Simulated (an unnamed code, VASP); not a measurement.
## One calculation of Li2CaO2, two programs

```
Li Ca O
1.0
     4.27273    0.00000    0.00000
     0.00000    4.27273    0.00000
     0.00000    0.00000    6.04255
Li Ca O
2 1 2
Direct
  0.00000 0.00000 0.00000
  0.50000 0.50000 0.50000
  0.00000 0.00000 0.50000
  0.50000 0.00000 0.75000
  0.00000 0.50000 0.25000
```

Change from the starting cell: ordered mixture with vacancies on the cation sites of antifluorite (P-4m2, No. 115).

Alike in both runs: task relaxation of cell and atoms; functional PBE; k mesh 4 × 4 × 4; occupations gaussian, width 0.1 eV; no spin polarisation.

|  | VASP | unnamed code |
| --- | --- | --- |
| version | VASP 6.6.1 | unnamed code |
| potentials or method | VASP PAW PBE potentials, release 64 (Li_sv, Ca_sv, O), cutoff 750 eV | scalar-relativistic, plane waves, PAW |
| valence electrons in the cell | 28 | 28 |

The unnamed code gave:

```
gap on the k mesh at the Fermi level, each at its own relaxed structure (eV) : 3.46
relaxed volume (Å³/atom)                                                     : 14.76
relaxed cell length with the largest relative difference (Å)                 : 3.724
```

Question: Estimate VASP's values.

Answer: gap on the k mesh at the Fermi level, each at its own relaxed structure (eV): 3.41; relaxed volume (Å³/atom): 14.92; relaxed cell length with the largest relative difference (Å): 3.738.

Noted on VASP's run: the volume moved by over 15 %.

Time and hardware:

- unnamed code: 29 s of wall time on 1 thread of an Intel Xeon Platinum 8375C (Ice Lake), started by `dft run input.yaml --threads 1 --pin off --max-ram 2048MiB --backend cpu --events-out ev --progress --plain --runs-dir out`.

Each time is that of a single run on a shared host, so it is rough. The unnamed code's time covers its whole relaxation, of 9 steps. The unnamed code was a development build.
